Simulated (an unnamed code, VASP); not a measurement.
## One calculation of Mg5Te2, two programs

```
Mg Te
1.0
     6.36307    0.00000    0.00000
     0.00000    6.36307    0.00000
     0.00000    0.00000    4.50266
Mg Te
5 2
Direct
  0.75851 0.75851 0.00000
  0.24149 0.24149 0.00000
  0.24149 0.75851 0.00000
  0.75851 0.24149 0.00000
  0.50000 0.50000 0.50000
  0.50000 0.00000 0.50000
  0.00000 0.50000 0.50000
```

Alike in both runs: functional PBE; k mesh 6 × 6 × 8; occupations gaussian, width 0.1 eV; no spin polarisation.

The unnamed code relaxed the structure, and its values are those at the end. VASP's run is a single point on that final structure, the one shown.

|  | VASP | unnamed code |
| --- | --- | --- |
| version | VASP 6.6.1 | unnamed code |
| potentials or method | VASP PAW PBE potentials, release 64 (Mg, Te) | scalar-relativistic, plane waves, PAW |
| plane-wave cutoff (eV) | 520 | 420 |
| valence electrons in the cell | 22 | 82 |

|  | VASP | unnamed code | unnamed code less VASP |
| --- | --- | --- | --- |
| gap on the k mesh at the Fermi level (eV) | none | none | - |
| pressure (GPa) | -0.1 | 0.0 | +0.08 |

A gap of «none» marks a metal or a gap that the smearing closes. The functional is the same, so the differences come from potentials, cutoffs and numerics. VASP's potentials hold 22 valence electrons a cell and the unnamed code's 82, so a difference there can come from the potentials and not from the codes.

Neither program's run includes spin-orbit coupling.

How long it took:

- unnamed code: 159 s of wall time on 1 thread of an Intel Xeon at 2.7 GHz, started by `dft run input.yaml --threads 1 --pin off --max-ram 2560MiB --backend cpu --events-out ev --progress --plain --runs-dir out`.

Each time is that of a single run on a shared host, so it is rough. The unnamed code's time covers its whole relaxation, of 6 steps. The unnamed code was a development build. These times show the scale of the cost.
